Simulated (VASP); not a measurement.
# Sm (P6_3/mmc) in VASP: notebook

The runs below take Sm through single point, with PBEsol, PBE.

All numbers are computed with VASP 6.6.1; they aren't measurements. Logs are shortened: lines on timing, memory, paths and dates and some standing lists are left out, and cuts for length are marked.

### Step 1. The cell of the first run

It takes space group P6_3/mmc (No. 194, hexagonal). The conventional cell has a = 3.644 Å, b = 3.644 Å, c = 5.876 Å, α = 90.00°, β = 90.00°, γ = 120.00°. Sm (site symmetry -6m2) has 12 Sm at 3.61 to 3.64 Å within 4.7 Å.

This isn't the form of Sm at room conditions, which is rhombohedral.

### Step 2. Single point, PBEsol, collinear spin, ferrimagnetic start

INCAR reads:

```
SYSTEM = Sm
PREC = Accurate ; ENCUT = 520
EDIFF = 1E-6 ; ISMEAR = -1
SIGMA = 0.05 ; LREAL = .False.
LASPH = .True. ; NELM = 150
ALGO = Normal ; ISIF = 2
LWAVE = .False. ; LCHARG = .False.
ISPIN = 2 ; MAGMOM = -0.41 1.09
LORBIT = 11 ; LMAXMIX = 6
GGA = PS ; NBANDS = 27
```

KPOINTS reads:

```
regular mesh
0
Gamma
  7 7 4
  0 0 0
```

POSCAR reads:

```
Sm
1.0
    3.6440000000      0.0000000000      0.0000000000
   -1.8220000000      3.1557965714      0.0000000000
    0.0000000000      0.0000000000      5.8760000000
Sm
2
Direct
    0.6666666667      0.3333333333      0.7500000000
    0.3333333333      0.6666666667      0.2500000000
```

Potentials or basis: VASP PAW PBE potentials, release 64 (Sm).

Run with:

```console
> cat potpaw_PBE.64/Sm/POTCAR > POTCAR
> mpirun -np 1 vasp_std > vasp.out
```

OUTCAR:

```text
SYSTEM = Sm
   PREC = Accurate
   ENCUT = 520
   EDIFF = 1E-6
   ISMEAR = -1
   LREAL = .False.
   LASPH = .True.
   NELM = 150
   ISIF = 2
   ISPIN = 2
   LORBIT = 11
   GGA = PS

 ion  position               nearest neighbor table
   1  0.667  0.333  0.750-
   2  0.333  0.667  0.250-

  LATTYP: Found a hexagonal cell.
 ALAT       =     3.6440000000
 C/A-ratio  =     1.6125137212

  Lattice vectors:

 A1 = (   3.6440000000,   0.0000000000,   0.0000000000)
 A2 = (  -1.8220000000,   3.1557965714,   0.0000000000)
 A3 = (   0.0000000000,   0.0000000000,   5.8760000000)

Analysis of symmetry for initial positions (statically):
=====================================================================
 Subroutine PRICEL returns:
 Original cell was already a primitive cell.

 Routine SETGRP: Setting up the symmetry group for a
 hexagonal supercell.

 Subroutine GETGRP returns: Found 24 space group operations
 (whereof 12 operations were pure point group operations)
 out of a pool of 24 trial point group operations.

The static configuration has the point symmetry D_3d.
 The point group associated with its full space group is D_6h.

Analysis of symmetry for dynamics (positions and initial velocities):
=====================================================================
 Subroutine PRICEL returns:
 Original cell was already a primitive cell.

 Routine SETGRP: Setting up the symmetry group for a
 hexagonal supercell.

 Subroutine GETGRP returns: Found 24 space group operations
 (whereof 12 operations were pure point group operations)
 out of a pool of 24 trial point group operations.

The dynamic configuration has the point symmetry D_3d.
 The point group associated with its full space group is D_6h.

Analysis of structural, dynamic, and magnetic symmetry:
=====================================================================
 Subroutine PRICEL returns:
 Original cell was already a primitive cell.

 Routine SETGRP: Setting up the symmetry group for a
 hexagonal supercell.

 Subroutine GETGRP returns: Found 12 space group operations
 (whereof  6 operations were pure point group operations)
 out of a pool of 24 trial point group operations.

The overall configuration has the point symmetry C_3v.
 The point group associated with its full space group is D_3h.

 Subroutine INISYM returns: Found 12 space group operations
 (whereof  6 operations are pure point group operations),
 and found     1 'primitive' translations

----------------------------------------------------------------------------------------

                                     Primitive cell

  volume of cell :      67.5724

  direct lattice vectors                    reciprocal lattice vectors
     3.644000000  0.000000000  0.000000000     0.274423710  0.158438603  0.000000000
    -1.822000000  3.155796571  0.000000000     0.000000000  0.316877206  0.000000000
     0.000000000  0.000000000  5.876000000     0.000000000  0.000000000  0.170183799

  length of vectors
     3.644000000  3.644000000  5.876000000     0.316877206  0.316877206  0.170183799

  position of ions in fractional coordinates (direct lattice)
     0.666666667  0.333333333  0.750000000
     0.333333333  0.666666667  0.250000000

  ion indices of the primitive-cell ions
   primitive index   ion index
                 1           1
                 2           2

----------------------------------------------------------------------------------------

 KPOINTS: regular mesh

Automatic generation of k-mesh.
 Grid dimensions read from file:
 generate k-points for:    7    7    4

 Generating k-lattice:

  Cartesian coordinates                     Fractional coordinates (reciprocal lattice)
     0.039203387  0.022634086  0.000000000     0.142857143  0.000000000  0.000000000
     0.000000000  0.045268172  0.000000000     0.000000000  0.142857143  0.000000000
     0.000000000  0.000000000  0.042545950     0.000000000  0.000000000  0.250000000

  Length of vectors
     0.045268172  0.045268172  0.042545950

  Shift w.r.t. Gamma in fractional coordinates (k-lattice)
     0.000000000  0.000000000  0.000000000

 Subroutine IBZKPT returns following result:
 ===========================================

 Found     24 irreducible k-points:

 Following reciprocal coordinates:
            Coordinates               Weight
  0.000000  0.000000  0.000000      1.000000
  0.142857 -0.000000  0.000000      6.000000
  0.285714  0.000000  0.000000      6.000000
  0.428571 -0.000000  0.000000      6.000000
  0.142857  0.142857  0.000000      6.000000
  0.285714  0.142857  0.000000     12.000000
[... 16 lines left out ...]
  0.428571  0.142857  0.500000      6.000000
  0.285714  0.285714  0.500000      6.000000
   k-points           NKPTS =     24   k-points in BZ     NKDIM =     24   number of bands    NBANDS=     27
   number of dos      NEDOS =    301   number of ions     NIONS =      2
   total plane-waves  NPLWV =  37632
   dimension x,y,z NGX =    28 NGY =   28 NGZ =   48
   dimension x,y,z NGXF=    56 NGYF=   56 NGZF=   96
   ions per type =               2
   NGX,Y,Z   is equivalent  to a cutoff of  12.77, 12.77, 13.58 a.u.
   NGXF,Y,Z  is equivalent  to a cutoff of  25.55, 25.55, 27.16 a.u.
 SYSTEM =  Sm
   PREC   = accura    normal or accurate (medium, high low for compatibility)
   ISTART =      0    job   : 0-new  1-cont  2-samecut
   ICHARG =      2    charge: 1-file 2-atom 10-const
   ISPIN  =      2    spin polarized calculation?
   LNONCOLLINEAR =      F non collinear calculations
   LSORBIT =      F    spin-orbit coupling
   LASPH  =      T    aspherical Exc in radial PAW
   ENCUT  =  520.0 eV  38.22 Ry    6.18 a.u.   6.78  6.78 10.93*2*pi/ulx,y,z
   NELM   =    150;   NELMIN=  2; NELMDL= -5     # of ELM steps
   EDIFF  = 0.1E-05   stopping-criterion for ELM
   LREAL  =      F    real-space projection
   EDIFFG = 0.1E-04   stopping-criterion for IOM
   NSW    =      0    number of steps for IOM
   IBRION =     -1    ionic relax: 0-MD 1-quasi-New 2-CG
   NFREE  =      0    steps in history (QN), initial steepest desc. (CG)
   ISIF   =      2    stress and relaxation
   ISYM   =      2    0-nonsym 1-usesym 2-fastsym
   POTIM  = 0.5000    time-step for ionic-motion
   TEBEG  =    0.0;   TEEND  =   0.0 temperature during run
   PSTRESS=    0.0 pullay stress
   NELECT =      32.0000    total number of electrons
   NUPDOWN=      -1.0000    fix difference up-down
   EMIN   =  10.00;   EMAX   =-10.00  energy-range for DOS
   EFERMI =   0.00;   METHOD = LEGACY
   ISMEAR =    -1;   SIGMA  =   0.05  broadening in eV -4-tet -1-fermi 0-gaus
   EFERMI_NEDOS =   21; number of points for ismear=-14 and -15
   IALGO  =     38    algorithm
   IMIX   =      4    mixing-type and parameters
     AMIX     =   0.40;   BMIX     =  1.00
     AMIX_MAG =   1.60;   BMIX_MAG =  1.00
  volume/ion in A,a.u.               =      33.79       228.00
  Fermi-wavevector in a.u.,A,eV,Ry     =   1.276052  2.411389 22.154492  1.628309
  Thomas-Fermi vector in A             =   2.408730
   LORBIT       =     11    0 simple, 1 ext, 2 COOP (PROOUT), +10 PAW based schemes
   GGA     = PS    functional components
   LHFCALC =     F    Hartree Fock is set to
   AEXX    =    0.0000 exact exchange contribution
   IVDW    =     0    specifies the selected vdW correction
   LEPSILON=     F    determine dielectric tensor
   LRPA    =     F    only Hartree local field effects (RPA)
 spin polarized calculation
  energy-cutoff  :      520.00
  volume of cell :       67.57
 maximum number of plane-waves:      1840
 NGX is ok and might be reduce to    28

 number of electron      31.9999998 magnetization       9.7638948

 number of electron      31.9999999 magnetization      13.2511436

 Free energy of the ion-electron system (eV)
  ---------------------------------------------------
  ext. energy  EPLUGINS =         0.00000000
  ---------------------------------------------------
  free energy    TOTEN  =       -19.27635766 eV

  energy without entropy =      -19.12752067  energy(sigma->0) =      -19.20193917

 E-fermi :   2.9792     XC(G=0):  -9.9128

 val. band max:        2.9769839227   @ k =   0.2857   0.1429   0.0000
 cond. band min:       2.9814532561   @ k =   0.4286  -0.0000   0.5000
 fundamental gap:      0.0044693334
 Fermi energy:         2.9791658609

 spin component 1

 k-point     1 :       0.0000    0.0000    0.0000
  band No.  band energies     occupation
      1     -37.0268      1.00000
      2     -36.9179      1.00000
      3     -17.1834      1.00000
      4     -16.3095      1.00000
      5     -16.3095      1.00000
      6     -16.1716      1.00000
[... 19 lines left out ...]
     26       4.7367      0.00000
     27       4.7367      0.00000
[... 661 lines left out ...]
 k-point    24 :       0.2857    0.2857    0.5000
  band No.  band energies     occupation
      1     -36.9019      1.00000
      2     -36.9011      1.00000
      3     -16.9983      1.00000
      4     -16.9983      1.00000
      5     -16.6981      1.00000
      6     -16.6977      1.00000
[... 19 lines left out ...]
     26       3.4359      0.00011
     27       3.8738      0.00000
 Fermi energy:         2.9791658609

 spin component 2

 k-point     1 :       0.0000    0.0000    0.0000
  band No.  band energies     occupation
      1     -34.3414      1.00000
      2     -34.2133      1.00000
      3     -15.1775      1.00000
      4     -14.1962      1.00000
      5     -14.1962      1.00000
      6     -14.0435      1.00000
[... 19 lines left out ...]
     26       7.1234      0.00000
     27       7.1745      0.00000
[... 661 lines left out ...]
 k-point    24 :       0.2857    0.2857    0.5000
  band No.  band energies     occupation
      1     -34.1942      1.00000
      2     -34.1932      1.00000
      3     -14.9719      1.00000
      4     -14.9718      1.00000
      5     -14.6430      1.00000
      6     -14.6424      1.00000
[... 19 lines left out ...]
     26       6.9489      0.00000
     27       6.9505      0.00000

------------------------ aborting loop because EDIFF is reached ----------------------------------------

  FORCE on cell =-STRESS in cart. coord.  units (eV):
  Direction    XX          YY          ZZ          XY          YZ          ZX
  --------------------------------------------------------------------------------------
  -------------------------------------------------------------------------------------
  Total        0.2382598      0.2382598      0.2696452      0.0000000      0.0000000     -0.0000000
  in kB        5.6492688      5.6492688      6.3934334      0.0000000      0.0000000     -0.0000000
  external PRESSURE =       5.8973237 kB  Pullay stress =       0.0000000 kB

 VOLUME and BASIS-vectors are now :
 -----------------------------------------------------------------------------
  energy-cutoff  :      520.00
  volume of cell :       67.57
      direct lattice vectors                 reciprocal lattice vectors
     3.644000000  0.000000000  0.000000000     0.274423710  0.158438603  0.000000000
    -1.822000000  3.155796571  0.000000000     0.000000000  0.316877206  0.000000000
     0.000000000  0.000000000  5.876000000     0.000000000  0.000000000  0.170183799

 POSITION                                       TOTAL-FORCE (eV/Angst)
 -----------------------------------------------------------------------------------
      1.82200      1.05193      4.40700        -0.000000     -0.000000      0.000000
     -0.00000      2.10386      1.46900         0.000000      0.000000      0.000000
 -----------------------------------------------------------------------------------
    total drift:                               -0.000000      0.000000      0.000000

  FREE ENERGIE OF THE ION-ELECTRON SYSTEM (eV)
  ---------------------------------------------------
  free  energy   TOTEN  =       -19.2763576606 eV

  energy  without entropy=      -19.1275206707  energy(sigma->0) =      -19.20193917

 total charge

# of ion       s       p       d       f       tot
--------------------------------------------------
    1        2.075   5.584   0.466   5.510  13.634
    2        2.075   5.583   0.465   5.513  13.637
--------------------------------------------------
tot          4.149  11.167   0.931  11.024  27.271

 magnetization (x)

# of ion       s       p       d       f       tot
--------------------------------------------------
    1        0.003  -0.043   0.270   5.505   5.735
    2        0.003  -0.043   0.270   5.508   5.738
--------------------------------------------------
tot          0.006  -0.086   0.540  11.013  11.473
```

It took 9.7 min on 1 thread of AMD EPYC 9R45 (Zen 5), shared host; peak memory 0.24 GiB.

Results:

```yaml
Free_energy: -19.2764 eV
Pressure: 0.6 GPa
Net_moment: 13.25 μB per cell
Site_moments: Sm +5.74 μB
Valence_electrons_inside_the_program's_atomic_spheres: Sm 13.63, 13.64
```

Caveat: the magnetic or orbital state may not be the lowest; the PAW data sets were made with another functional, which shifts forces and pressure a little; spin-orbit coupling is left out, which moves the levels of the heavy elements; semilocal functionals describe open f shells poorly, which spoils levels, moments and volumes. The state reached can hang on the start; a lower one may exist.

### Step 3. Single point, PBEsol, collinear spin, antiferromagnetic start

INCAR reads:

```
  ALGO = All
  EDIFF = 1E-6
  ENCUT = 690
  GGA = PS
  GGA_COMPAT = False
  ISEARCH = 1
  ISIF = 2
  ISMEAR = -1
  ISPIN = 2
  KPAR = 4
  LASPH = True
  LCHARG = True
  LMAXMIX = 6
  LORBIT = 11
  LREAL = False
  LVHAR = True
  LWAVE = False
  MAGMOM = 5 -5
  NBANDS = 27
  NELM = 300
  PREC = Accurate
  SIGMA = 0.05
```

KPOINTS reads:

```
k-points
0
Gamma
  8 8 5
```

POSCAR is that of step 2.

Potentials or basis: VASP PAW PBE potentials, release 64 (Sm).

Run with:

```console
> cat potpaw_PBE.64/Sm/POTCAR > POTCAR
> mpirun -np 4 vasp_std > vasp.out
```

Run time: 4.1 min. Hardware: 4 MPI ranks of Intel Xeon 6975P-C (Granite Rapids), shared host; peak memory 0.46 GiB.

The run converged. Its results:

| Quantity | Value |
| --- | --- |
| Free energy | -19.1369 eV |
| Pressure | 0.2 GPa |
| Band gap on the k mesh | zero (filled and empty bands overlap) |
| Net moment | 0.00 μB per cell |
| Site moments | Sm +5.57, -5.57 μB |
| Valence electrons inside the program's atomic spheres | Sm 13.62 |

Stress tensor (GPa, compression positive):
```
-0.69  0.00  0.00
 0.00 -0.69  0.00
 0.00  0.00  1.91
```

Levels at points of the mesh, in eV from the Fermi level:
Spin up:
```tsv
k point	band 13	band 14	band 15	band 16	band 17	band 18	band 19	band 20	band 21	band 22
(0.00, 0.00, 0.00)	-0.18	-0.14	-0.14	-0.12	-0.12	2.03	2.03	2.19	2.44	3.25
(0.50, 0.00, 0.00)	-0.25	-0.18	-0.16	-0.02	0.00	0.06	1.18	2.07	2.17	2.88
```
Spin down:
| k point | band 14 | band 15 | band 16 | band 17 | band 18 | band 19 | band 20 | band 21 |
| --- | --- | --- | --- | --- | --- | --- | --- | --- |
| (0.00, 0.00, 0.00) | -0.14 | -0.14 | -0.12 | -0.12 | 2.03 | 2.03 | 2.19 | 2.44 |
| (0.50, 0.00, 0.00) | -0.18 | -0.16 | -0.02 | 0.00 | 0.06 | 1.18 | 2.07 | 2.17 |

Caveat: the magnetic or orbital state may not be the lowest; the antiferromagnetic order is the one typed at the start, and another may lie lower; the PAW data sets were made with another functional, which shifts forces and pressure a little; spin-orbit coupling is left out, which moves the levels of the heavy elements; semilocal functionals describe open f shells poorly, which spoils levels, moments and volumes.

### Step 4. Single point, PBE

INCAR reads:

```
PREC = Accurate ; ENCUT = 690
EDIFF = 1E-6 ; ISMEAR = -1
SIGMA = 0.05 ; LREAL = F
LASPH = T ; NELM = 300
ALGO = All ; ISIF = 2
LWAVE = F ; LCHARG = F
GGA = PE ; NBANDS = 23
GGA_COMPAT = F ; LMAXMIX = 6
ISEARCH = 1 ; KPAR = 4
```

KPOINTS reads:

```
Automatic mesh
0
Gamma
  8 8 5
```

POSCAR is that of step 3.

Run with:

```console
> cat potpaw_PBE.64/Sm/POTCAR > POTCAR
> mpirun -np 4 vasp_std > vasp.out
```

Run time: 5.6 min. Hardware: 4 MPI ranks of Intel Xeon 6975P-C (Granite Rapids), shared host; peak memory 0.3 GiB.

Results (log left out):

| Quantity | Value |
| --- | --- |
| Free energy | -8.9738 eV |
| Pressure | -3.7 GPa |
| Band gap on the k mesh | zero (bands 16 and 17 overlap by 0.08 eV) |

Levels at points of the mesh, in eV from the Fermi level:
```csv
k point,band 13,band 14,band 15,band 16,band 17,band 18
"(0.00, 0.00, 0.00)",-0.18,-0.05,-0.05,-0.04,0.01,0.01
"(0.50, 0.00, 0.00)",-0.03,-0.03,-0.01,0.01,0.04,0.05
```

Caveat: the cell stands under tension; spin-orbit coupling is left out, which moves the levels of the heavy elements; semilocal functionals describe open f shells poorly, which spoils levels, moments and volumes.

### Step 5. Summary

| level | spin | k mesh | cutoff (eV) | second try | gap on the mesh (eV) | pressure (GPa) | moment (μB) |
| --- | --- | --- | --- | --- | --- | --- | --- |
| PBEsol | collinear, ferrimagnetic start | 7 × 7 × 4 | 520 | - | none | 0.6 | 13.25 |
| PBEsol | collinear, antiferromagnetic start | 8 × 8 × 5 | 690 | not_converged | none | 0.2 | 0.00 |
| PBE | off | 8 × 8 × 5 | 690 | not_converged | none | -3.7 | - |

Alike in all rows: task single point; potentials or basis VASP PAW PBE potentials, release 64 (Sm); cell as given; smearing fermi-dirac 0.05 eV.

The pressure there spans -3.7 GPa (PBE) to 0.6 GPa (PBEsol); a positive pressure means that this level wants a larger cell, a negative one a smaller.

Caveats: spin-orbit coupling is left out, which moves the levels of the heavy elements; semilocal functionals describe open f shells poorly, which spoils levels, moments and volumes; the magnetic or orbital state may not be the lowest (at least some runs); the PAW data sets were made with another functional, which shifts forces and pressure a little (at least some runs); the antiferromagnetic order is the one typed at the start, and another may lie lower (at least some runs); the cell stands under tension (at least some runs).

Absolute energies hang on the potentials; compare differences alone.
